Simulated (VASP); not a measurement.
# Na3HSe (Pm-3m) in VASP: a series of runs, part 2 of 2

VASP 6.6.1. Earlier steps stand in the parts before.

## (3) Relaxation of cell and atoms, PBEsol

This run uses another cell than the first one, of 18.84 Å³/atom.

File INCAR:

```
SYSTEM = Na3HSe
PREC = Accurate ; ENCUT = 600
EDIFF = 1E-6 ; ISMEAR = 0
SIGMA = 0.02 ; LREAL = .False.
LASPH = .True. ; NELM = 100
ALGO = Normal ; ISIF = 3
LWAVE = .False. ; LCHARG = .False.
GGA = PS ; IBRION = 2
NSW = 70 ; EDIFFG = -0.005
```

File KPOINTS:

```
Automatic mesh
0
Gamma
  6 6 6
  0 0 0
```

File POSCAR:

```
Na3HSe
1.0
    4.5502916133      0.0000000000      0.0000000000
    0.0000000000      4.5502916133      0.0000000000
    0.0000000000      0.0000000000      4.5502916133
Na H Se
3 1 1
Direct
    0.0000000000      0.5000000000      0.5000000000
    0.5000000000      0.0000000000      0.5000000000
    0.5000000000      0.5000000000      0.0000000000
    0.5000000000      0.5000000000      0.5000000000
    0.0000000000      0.0000000000      0.0000000000
```

Potentials or basis: VASP PAW PBE potentials, release 64 (Na_pv, H, Se).

On the command line:

```console
$ cat potpaw_PBE.64/Na_pv/POTCAR potpaw_PBE.64/H/POTCAR potpaw_PBE.64/Se/POTCAR > POTCAR
$ mpirun -np 1 vasp_std > vasp.out
```

OUTCAR:

```text
SYSTEM = Na3HSe
   PREC = Accurate
   ENCUT = 600
   EDIFF = 1E-6
   ISMEAR = 0
   LREAL = .False.
   LASPH = .True.
   NELM = 100
   ISIF = 3
   GGA = PS
   IBRION = 2
   NSW = 70
   EDIFFG = -0.005

 ion  position               nearest neighbor table
   1  0.000  0.500  0.500-
   2  0.500  0.000  0.500-
   3  0.500  0.500  0.000-
   4  0.500  0.500  0.500-
   5  0.000  0.000  0.000-

  LATTYP: Found a simple cubic cell.
 ALAT       =     4.5502916133

  Lattice vectors:

 A1 = (   4.5502916133,   0.0000000000,   0.0000000000)
 A2 = (   0.0000000000,   4.5502916133,   0.0000000000)
 A3 = (   0.0000000000,   0.0000000000,   4.5502916133)

Analysis of symmetry for initial positions (statically):
=====================================================================
 Subroutine PRICEL returns:
 Original cell was already a primitive cell.

 Routine SETGRP: Setting up the symmetry group for a
 simple cubic supercell.

 Subroutine GETGRP returns: Found 48 space group operations
 (whereof 48 operations were pure point group operations)
 out of a pool of 48 trial point group operations.

The static configuration has the point symmetry O_h .

Analysis of symmetry for dynamics (positions and initial velocities):
=====================================================================
 Subroutine PRICEL returns:
 Original cell was already a primitive cell.

 Routine SETGRP: Setting up the symmetry group for a
 simple cubic supercell.

 Subroutine GETGRP returns: Found 48 space group operations
 (whereof 48 operations were pure point group operations)
 out of a pool of 48 trial point group operations.

The dynamic configuration has the point symmetry O_h .

 Subroutine INISYM returns: Found 48 space group operations
[... 101 lines left out ...]
   NSW    =     70    number of steps for IOM
   IBRION =      2    ionic relax: 0-MD 1-quasi-New 2-CG
   NFREE  =      1    steps in history (QN), initial steepest desc. (CG)
   ISIF   =      3    stress and relaxation
   ISYM   =      2    0-nonsym 1-usesym 2-fastsym
   POTIM  = 0.5000    time-step for ionic-motion
   TEBEG  =    0.0;   TEEND  =   0.0 temperature during run
   PSTRESS=    0.0 pullay stress
   NELECT =      28.0000    total number of electrons
   NUPDOWN=      -1.0000    fix difference up-down
   EMIN   =  10.00;   EMAX   =-10.00  energy-range for DOS
   EFERMI =   0.00;   METHOD = LEGACY
   ISMEAR =     0;   SIGMA  =   0.02  broadening in eV -4-tet -1-fermi 0-gaus
   EFERMI_NEDOS =   21; number of points for ismear=-14 and -15
   IALGO  =     38    algorithm
   IMIX   =      4    mixing-type and parameters
     AMIX     =   0.40;   BMIX     =  1.00
     AMIX_MAG =   1.60;   BMIX_MAG =  1.00
  volume/ion in A,a.u.               =      18.84       127.16
  Fermi-wavevector in a.u.,A,eV,Ry     =   1.092500  2.064526 16.239331  1.193557
  Thomas-Fermi vector in A             =   2.228767
   LORBIT       =      0    0 simple, 1 ext, 2 COOP (PROOUT), +10 PAW based schemes
   GGA     = PS    functional components
   LHFCALC =     F    Hartree Fock is set to
   AEXX    =    0.0000 exact exchange contribution
   IVDW    =     0    specifies the selected vdW correction
   LEPSILON=     F    determine dielectric tensor
   LRPA    =     F    only Hartree local field effects (RPA)
 conjugate gradient relaxation of ions
 non-spin polarized calculation
 Gauss-broadening in eV      SIGMA  =   0.02
  energy-cutoff  :      600.00
  volume of cell :       94.21
 maximum number of plane-waves:      3178
   NGX = 19   NGY = 19   NGZ = 19

--------------------------------------- Ionic step        1  -------------------------------------------

 number of electron      27.9999945 magnetization

 Free energy of the ion-electron system (eV)
  ---------------------------------------------------
  ext. energy  EPLUGINS =         0.00000000
  ---------------------------------------------------
  free energy    TOTEN  =       -14.75728648 eV

  energy without entropy =      -14.75728648  energy(sigma->0) =      -14.75728648

------------------------ aborting loop because EDIFF is reached ----------------------------------------

  FORCE on cell =-STRESS in cart. coord.  units (eV):
  Direction    XX          YY          ZZ          XY          YZ          ZX
  --------------------------------------------------------------------------------------
  -------------------------------------------------------------------------------------
  Total       -0.5289540     -0.5289540     -0.5289540      0.0000000     -0.0000000      0.0000000
  in kB       -8.9951996     -8.9951996     -8.9951996      0.0000000     -0.0000000      0.0000000
  external PRESSURE =      -8.9951996 kB  Pullay stress =       0.0000000 kB
[... 182 lines left out ...]
--------------------------------------- Ionic step        6  -------------------------------------------

 number of electron      27.9999953 magnetization

 Free energy of the ion-electron system (eV)
  ---------------------------------------------------
  ext. energy  EPLUGINS =         0.00000000
  ---------------------------------------------------
  free energy    TOTEN  =       -14.76652244 eV

  energy without entropy =      -14.76652244  energy(sigma->0) =      -14.76652244

 E-fermi :   0.7738     XC(G=0):  -8.5476

 val. band max:        0.6844099522   @ k =   0.5000   0.5000   0.0000
 cond. band min:       3.4938302739   @ k =   0.5000   0.0000   0.0000
 fundamental gap:      2.8094203217
 Fermi energy:         0.7738343052

 k-point     1 :       0.0000    0.0000    0.0000
  band No.  band energies     occupation
      1     -22.0876      2.00000
      2     -22.0876      2.00000
      3     -22.0876      2.00000
      4     -22.0124      2.00000
      5     -22.0124      2.00000
      6     -22.0124      2.00000
[... 441 lines left out ...]
  FREE ENERGIE OF THE ION-ELECTRON SYSTEM (eV)
  ---------------------------------------------------
  free  energy   TOTEN  =       -14.7665224354 eV

  energy  without entropy=      -14.7665224354  energy(sigma->0) =      -14.76652244

 reached required accuracy - stopping structural energy minimisation
```

OSZICAR:

```text
N       E                     dE             d eps       ncg     rms          rms(c)
DAV:   1     0.227724526114E+03    0.22772E+03   -0.16045E+04   720   0.183E+03
DAV:   2     0.426596653841E+01   -0.22346E+03   -0.22031E+03   722   0.420E+02
DAV:   3    -0.149270226854E+02   -0.19193E+02   -0.18664E+02   892   0.128E+02
[... 46 lines left out ...]
DAV:   1    -0.147666310976E+02   -0.12156E-03   -0.30708E-03   766   0.932E-01    0.683E-02
DAV:   2    -0.147665472639E+02    0.83834E-04   -0.12921E-04   902   0.151E-01    0.337E-02
DAV:   3    -0.147665243948E+02    0.22869E-04   -0.46456E-05   922   0.924E-02    0.822E-03
DAV:   4    -0.147665224036E+02    0.19912E-05   -0.30694E-06   566   0.178E-02    0.143E-03
DAV:   5    -0.147665224354E+02   -0.31782E-07   -0.33182E-07   360   0.636E-03
   6 F= -.14766522E+02 E0= -.14766522E+02  d E =-.923596E-02
```

Run time: 1.7 min. Hardware: 1 thread of Intel Xeon Platinum 8259CL at 2.50GHz (Skylake/Cascade Lake), shared host; peak memory 0.23 GiB.

Results:

```
Free energy                           : -14.7665 eV
Relaxed volume                        : 18.20 Å³/atom
Relaxed cell                          : a = 4.498 Å, b = 4.498 Å, c = 4.498 Å, α = 90.00°, β = 90.00°, γ = 90.00°
Space group after relaxing (to 0.1 Å) : Pm-3m (No. 221)
Energy gained by relaxing             : 1.8 meV/atom
Ionic steps                           : 6
Pressure after relaxing               : 0.0 GPa
Band gap on the k mesh                : 2.81 eV (least direct gap 2.96 eV)
```

The path:
| step | energy change (eV) | largest force (eV/Å) | pressure (GPa) | volume (Å³) |
| --- | --- | --- | --- | --- |
| 1 | 0.0000 | 0.0000 | -0.90 | 94.21 |
| 2 | -0.0064 | 0.0000 | -0.53 | 92.78 |
| 3 | -0.0083 | 0.0000 | 0.31 | 90.06 |
| 4 | -0.0092 | 0.0000 | -0.05 | 91.04 |
| 5 | -0.0092 | 0.0000 | 0.06 | 90.90 |
| 6 | -0.0092 | 0.0000 | 0.00 | 90.98 |

Final structure:
```
CELL_PARAMETERS angstrom
4.49755 0.00000 0.00000
0.00000 4.49755 0.00000
0.00000 0.00000 4.49755
ATOMIC_POSITIONS crystal
Na 0.00000 0.50000 0.50000
Na 0.50000 0.00000 0.50000
Na 0.50000 0.50000 0.00000
H 0.50000 0.50000 0.50000
Se 0.00000 0.00000 0.00000
```

Levels at points of the mesh, in eV from the valence-band top:
```csv
k point,band 12,band 13,band 14,band 15,band 16,band 17
"(0.00, 0.00, 0.00)",-0.33,-0.33,-0.33,4.45,5.04,5.04
"(0.50, 0.00, 0.00)",-0.47,-0.15,-0.15,2.81,5.74,5.81
"(0.50, 0.50, 0.00)",-1.70,-1.70,0.00,5.00,6.12,6.20
"(0.50, 0.50, 0.50)",-1.25,-1.25,-1.25,3.52,3.52,3.52
```

Caveat: the PAW data sets were made with another functional, which shifts forces and pressure a little.
